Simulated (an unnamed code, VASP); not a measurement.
Si: VASP beside the unnamed code

```
CELL_PARAMETERS angstrom
-2.37137 2.37137 1.32927
2.37137 -2.37137 1.32927
2.37137 2.37137 -1.32927
ATOMIC_POSITIONS crystal
Si 0.25000 0.75000 0.50000
Si 0.50000 0.50000 0.00000
```

Alike in both runs: task relaxation of cell and atoms; functional PBEsol; k mesh 18 × 18 × 18; occupations fermi-dirac, width 0.1 eV; no spin polarisation.

|  | VASP | unnamed code |
| --- | --- | --- |
| version | VASP 6.6.1 | unnamed code |
| potentials or method | VASP PAW PBE potentials, release 64 (Si) | PAW with the unnamed code's default frozen-core files, scalar-relativistic |
| plane-wave cutoff (eV) | 600 | 420 |
| valence electrons in the cell | 8 | 8 |

|  | VASP | unnamed code | unnamed code less VASP |
| --- | --- | --- | --- |
| relaxed volume (Å³/atom) | 15.04 | 15.01 | -0.022 |
| relaxed length of the cell vector where the two differ most in proportion (Å) | 3.631 | 3.630 | -0.0018 |

VASP's potentials were made for PBE, not for PBEsol.

Cost of the runs:

|  | VASP | unnamed code |
| --- | --- | --- |
| wall time | not given | 29 s |
| run on | 1 core | 1 thread |
| processor | Intel Xeon 8259CL | Arm Neoverse V2 |
| launch command | `mpirun -np 1 vasp_std > vasp.out` | `dft run input.yaml --threads 1 --pin off --max-ram 2560MiB --backend cpu --events-out ev --progress --plain --runs-dir out` |

Each run was timed once on a host shared with other jobs, which can slow it. The unnamed code's time covers its whole relaxation, of 6 steps. The unnamed code was a development build. These times show the scale of the cost.
